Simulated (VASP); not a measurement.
# FePt (Pm-3m) in VASP: settings compared

FePt is run at these levels: PBE, r2SCAN; tasks: single point.

Everything below comes from runs of VASP 6.6.1. Logs are shortened: lines on timing, memory, paths and dates and some standing lists are left out, and cuts for length are marked.

## (1) The cell of the first run

It takes space group Pm-3m (No. 221, cubic). The conventional cell has a = 3.059 Å, b = 3.059 Å, c = 3.059 Å, α = 90.00°, β = 90.00°, γ = 90.00°. Fe (site symmetry m-3m) has 8 Pt at 2.65 Å and 6 Fe at 3.06 Å within 3.5 Å. Within 3.5 Å of Pt (site symmetry m-3m) lie 8 Fe at 2.65 Å and 6 Pt at 3.06 Å.

## (2) Single point, PBE, collinear spin, ferromagnetic start

The input, INCAR:

```
SYSTEM = FePt
  PREC = Accurate
  ENCUT = 520
  EDIFF = 1E-6
  ISMEAR = 0
  SIGMA = 0.1
  LREAL = .False.
  LASPH = .True.
  NELM = 150
  ALGO = Fast
  ISIF = 2
  LWAVE = .False.
  LCHARG = .True.
  ISPIN = 2
  MAGMOM = 3 0
  LORBIT = 11
  LMAXMIX = 4
  GGA = PE
  LELF = .True.
  LVHAR = .True.
  NBANDS = 20
```

The input, KPOINTS:

```
Automatic mesh
0
Gamma
  14 14 14
  0 0 0
```

The input, POSCAR:

```
FePt
1.0
    3.0592809269      0.0000000000      0.0000000000
    0.0000000000      3.0592809269      0.0000000000
    0.0000000000      0.0000000000      3.0592809269
Fe Pt
1 1
Direct
    0.0000000000      0.0000000000      0.0000000000
    0.5000000000      0.5000000000      0.5000000000
```

Potentials or basis: VASP PAW PBE potentials, release 64 (Fe, Pt).

On the command line:

```
> cat potpaw_PBE.64/Fe/POTCAR potpaw_PBE.64/Pt/POTCAR > POTCAR
> mpirun -np 1 vasp_std > vasp.out
```

OUTCAR:

```text
SYSTEM = FePt
   PREC = Accurate
   ENCUT = 520
   EDIFF = 1E-6
   ISMEAR = 0
   LREAL = .False.
   LASPH = .True.
   NELM = 150
   ISIF = 2
   ISPIN = 2
   LORBIT = 11
   GGA = PE

 ion  position               nearest neighbor table
   1  0.000  0.000  0.000-   2 2.65   2 2.65   2 2.65   2 2.65   2 2.65   2 2.65   2 2.65   2 2.65

   2  0.500  0.500  0.500-   1 2.65   1 2.65   1 2.65   1 2.65   1 2.65   1 2.65   1 2.65   1 2.65

  LATTYP: Found a simple cubic cell.
 ALAT       =     3.0592809269

  Lattice vectors:

 A1 = (   3.0592809269,   0.0000000000,   0.0000000000)
 A2 = (   0.0000000000,   3.0592809269,   0.0000000000)
 A3 = (   0.0000000000,   0.0000000000,   3.0592809269)

Analysis of symmetry for initial positions (statically):
=====================================================================
 Subroutine PRICEL returns:
 Original cell was already a primitive cell.

 Routine SETGRP: Setting up the symmetry group for a
 simple cubic supercell.

 Subroutine GETGRP returns: Found 48 space group operations
 (whereof 48 operations were pure point group operations)
 out of a pool of 48 trial point group operations.

The static configuration has the point symmetry O_h .

Analysis of symmetry for dynamics (positions and initial velocities):
=====================================================================
 Subroutine PRICEL returns:
 Original cell was already a primitive cell.

 Routine SETGRP: Setting up the symmetry group for a
 simple cubic supercell.

 Subroutine GETGRP returns: Found 48 space group operations
 (whereof 48 operations were pure point group operations)
 out of a pool of 48 trial point group operations.

The dynamic configuration has the point symmetry O_h .

Analysis of structural, dynamic, and magnetic symmetry:
=====================================================================
 Subroutine PRICEL returns:
 Original cell was already a primitive cell.

 Routine SETGRP: Setting up the symmetry group for a
 simple cubic supercell.

 Subroutine GETGRP returns: Found 48 space group operations
 (whereof 48 operations were pure point group operations)
 out of a pool of 48 trial point group operations.

The overall configuration has the point symmetry O_h .

 Subroutine INISYM returns: Found 48 space group operations
 (whereof 48 operations are pure point group operations),
 and found     1 'primitive' translations

----------------------------------------------------------------------------------------

                                     Primitive cell

  volume of cell :      28.6324

  direct lattice vectors                    reciprocal lattice vectors
     3.059280927  0.000000000  0.000000000     0.326874198  0.000000000  0.000000000
     0.000000000  3.059280927  0.000000000     0.000000000  0.326874198  0.000000000
     0.000000000  0.000000000  3.059280927     0.000000000  0.000000000  0.326874198

  length of vectors
     3.059280927  3.059280927  3.059280927     0.326874198  0.326874198  0.326874198

  position of ions in fractional coordinates (direct lattice)
     0.000000000  0.000000000  0.000000000
     0.500000000  0.500000000  0.500000000

  ion indices of the primitive-cell ions
   primitive index   ion index
                 1           1
                 2           2

----------------------------------------------------------------------------------------

 KPOINTS: Automatic mesh

Automatic generation of k-mesh.
 Grid dimensions read from file:
 generate k-points for:   14   14   14

 Generating k-lattice:

  Cartesian coordinates                     Fractional coordinates (reciprocal lattice)
     0.023348157  0.000000000  0.000000000     0.071428571  0.000000000  0.000000000
     0.000000000  0.023348157  0.000000000     0.000000000  0.071428571  0.000000000
     0.000000000  0.000000000  0.023348157     0.000000000  0.000000000  0.071428571

  Length of vectors
     0.023348157  0.023348157  0.023348157

  Shift w.r.t. Gamma in fractional coordinates (k-lattice)
     0.000000000  0.000000000  0.000000000

 Subroutine IBZKPT returns following result:
 ===========================================

 Found    120 irreducible k-points:

 Following reciprocal coordinates:
            Coordinates               Weight
  0.000000  0.000000  0.000000      1.000000
  0.071429  0.000000  0.000000      6.000000
  0.142857  0.000000  0.000000      6.000000
  0.214286  0.000000  0.000000      6.000000
  0.285714  0.000000  0.000000      6.000000
  0.357143  0.000000  0.000000      6.000000
[... 16 lines left out ...]
  0.285714  0.214286  0.000000     24.000000
  0.357143  0.214286  0.000000     24.000000
 [... further k-points ...]
   k-points           NKPTS =    120   k-points in BZ     NKDIM =    120   number of bands    NBANDS=     20
   number of dos      NEDOS =    301   number of ions     NIONS =      2
   total plane-waves  NPLWV =  13824
   dimension x,y,z NGX =    24 NGY =   24 NGZ =   24
   dimension x,y,z NGXF=    48 NGYF=   48 NGZF=   48
   ions per type =               1   1
   NGX,Y,Z   is equivalent  to a cutoff of  13.04, 13.04, 13.04 a.u.
   NGXF,Y,Z  is equivalent  to a cutoff of  26.08, 26.08, 26.08 a.u.
 SYSTEM =  FePt
   PREC   = accura    normal or accurate (medium, high low for compatibility)
   ISTART =      0    job   : 0-new  1-cont  2-samecut
   ICHARG =      2    charge: 1-file 2-atom 10-const
   ISPIN  =      2    spin polarized calculation?
   LNONCOLLINEAR =      F non collinear calculations
   LSORBIT =      F    spin-orbit coupling
   LASPH  =      T    aspherical Exc in radial PAW
   ENCUT  =  520.0 eV  38.22 Ry    6.18 a.u.   5.69  5.69  5.69*2*pi/ulx,y,z
   NELM   =    150;   NELMIN=  2; NELMDL= -5     # of ELM steps
   EDIFF  = 0.1E-05   stopping-criterion for ELM
   LREAL  =      F    real-space projection
   EDIFFG = 0.1E-04   stopping-criterion for IOM
   NSW    =      0    number of steps for IOM
   IBRION =     -1    ionic relax: 0-MD 1-quasi-New 2-CG
   NFREE  =      0    steps in history (QN), initial steepest desc. (CG)
   ISIF   =      2    stress and relaxation
   ISYM   =      2    0-nonsym 1-usesym 2-fastsym
   POTIM  = 0.5000    time-step for ionic-motion
   TEBEG  =    0.0;   TEEND  =   0.0 temperature during run
   PSTRESS=    0.0 pullay stress
   NELECT =      18.0000    total number of electrons
   NUPDOWN=      -1.0000    fix difference up-down
   EMIN   =  10.00;   EMAX   =-10.00  energy-range for DOS
   EFERMI =   0.00;   METHOD = LEGACY
   ISMEAR =     0;   SIGMA  =   0.10  broadening in eV -4-tet -1-fermi 0-gaus
   EFERMI_NEDOS =   21; number of points for ismear=-14 and -15
   IALGO  =     68    algorithm
   IMIX   =      4    mixing-type and parameters
     AMIX     =   0.40;   BMIX     =  1.00
     AMIX_MAG =   1.60;   BMIX_MAG =  1.00
  volume/ion in A,a.u.               =      14.32        96.61
  Fermi-wavevector in a.u.,A,eV,Ry     =   1.402425  2.650199 26.759882  1.966796
  Thomas-Fermi vector in A             =   2.525188
   LORBIT       =     11    0 simple, 1 ext, 2 COOP (PROOUT), +10 PAW based schemes
   GGA     = PE    functional components
   LHFCALC =     F    Hartree Fock is set to
   AEXX    =    0.0000 exact exchange contribution
   IVDW    =     0    specifies the selected vdW correction
   LEPSILON=     F    determine dielectric tensor
   LRPA    =     F    only Hartree local field effects (RPA)
 spin polarized calculation
 RMM-DIIS sequential band-by-band and
 Gauss-broadening in eV      SIGMA  =   0.10
  energy-cutoff  :      520.00
  volume of cell :       28.63
 maximum number of plane-waves:       804
 NGX is ok and might be reduce to    24

 number of electron      17.9999993 magnetization       3.4506036

 Free energy of the ion-electron system (eV)
  ---------------------------------------------------
  ext. energy  EPLUGINS =         0.00000000
  ---------------------------------------------------
  free energy    TOTEN  =       -14.47189032 eV

  energy without entropy =      -14.45856111  energy(sigma->0) =      -14.46522571

 E-fermi :   8.4111     XC(G=0): -12.8406

 val. band max:        8.4101947237   @ k =   0.3571   0.2143   0.2143
 cond. band min:       8.4174238231   @ k =   0.2143   0.2143   0.0000
 fundamental gap:      0.0072290994
 Fermi energy:         8.4110903070

 spin component 1

 k-point     1 :       0.0000    0.0000    0.0000
  band No.  band energies     occupation
      1      -1.0832      1.00000
      2       2.3254      1.00000
      3       2.3254      1.00000
      4       4.8776      1.00000
      5       4.8776      1.00000
      6       4.8776      1.00000
[... 12 lines left out ...]
     19      27.5216      0.00000
     20      27.5216      0.00000
[... 507 lines left out ...]
 k-point    24 :       0.3571    0.2143    0.0000
  band No.  band energies     occupation
      1       1.5831      1.00000
      2       2.9789      1.00000
      3       3.9547      1.00000
      4       4.2536      1.00000
      5       4.7958      1.00000
      6       4.9502      1.00000
[... 12 lines left out ...]
     19      28.0106      0.00000
     20      30.8403      0.00000

 [... further k-points ...]

 spin component 2

 k-point     1 :       0.0000    0.0000    0.0000
  band No.  band energies     occupation
      1      -0.8653      1.00000
      2       3.0337      1.00000
      3       3.0338      1.00000
      4       5.9540      1.00000
      5       5.9541      1.00000
      6       5.9541      1.00000
[... 12 lines left out ...]
     19      27.4831      0.00000
     20      27.4831      0.00000
[... 507 lines left out ...]
 k-point    24 :       0.3571    0.2143    0.0000
  band No.  band energies     occupation
      1       1.8657      1.00000
      2       3.6148      1.00000
      3       4.4958      1.00000
      4       5.1532      1.00000
      5       5.5333      1.00000
      6       5.7546      1.00000
[... 12 lines left out ...]
     19      28.4897      0.00000
     20      31.1399      0.00000

 [... further k-points ...]

------------------------ aborting loop because EDIFF is reached ----------------------------------------

  FORCE on cell =-STRESS in cart. coord.  units (eV):
  Direction    XX          YY          ZZ          XY          YZ          ZX
  --------------------------------------------------------------------------------------
  -------------------------------------------------------------------------------------
  Total       -0.0843869     -0.0843869     -0.0843869      0.0000000      0.0000000     -0.0000000
  in kB       -4.7220173     -4.7220173     -4.7220173      0.0000000      0.0000000     -0.0000000
  external PRESSURE =      -4.7220173 kB  Pullay stress =       0.0000000 kB

 VOLUME and BASIS-vectors are now :
 -----------------------------------------------------------------------------
  energy-cutoff  :      520.00
  volume of cell :       28.63
      direct lattice vectors                 reciprocal lattice vectors
     3.059280927  0.000000000  0.000000000     0.326874198  0.000000000  0.000000000
     0.000000000  3.059280927  0.000000000     0.000000000  0.326874198  0.000000000
     0.000000000  0.000000000  3.059280927     0.000000000  0.000000000  0.326874198

 POSITION                                       TOTAL-FORCE (eV/Angst)
 -----------------------------------------------------------------------------------
      0.00000      0.00000      0.00000         0.000000      0.000000      0.000000
      1.52964      1.52964      1.52964         0.000000      0.000000      0.000000
 -----------------------------------------------------------------------------------
    total drift:                                0.000000     -0.000000     -0.000000

  FREE ENERGIE OF THE ION-ELECTRON SYSTEM (eV)
  ---------------------------------------------------
  free  energy   TOTEN  =       -14.4718903166 eV

  energy  without entropy=      -14.4585611122  energy(sigma->0) =      -14.46522571

 total charge

# of ion       s       p       d       tot
------------------------------------------
    1        0.410   0.441   6.094   6.944
    2        0.681   0.576   8.064   9.321
--------------------------------------------------
tot          1.091   1.017  14.157  16.265

 magnetization (x)

# of ion       s       p       d       tot
------------------------------------------
    1        0.018   0.010   3.016   3.044
    2       -0.035  -0.039   0.425   0.350
--------------------------------------------------
tot         -0.018  -0.029   3.441   3.394
```

It took 2 min on 1 thread of AMD EPYC 7R13 (Zen 3), shared host; peak memory 0.2 GiB.

Results:

* Free energy: -14.4719 eV
* Pressure: -0.5 GPa
* Net moment: 3.45 μB per cell
* Site moments: Fe +3.04; Pt +0.35 μB
* Valence electrons inside the program's atomic spheres: Fe 6.94; Pt 9.32

Caveat: spin-orbit coupling is left out, which moves the levels of the heavy elements.

(Part 1 of 2 ends here.)
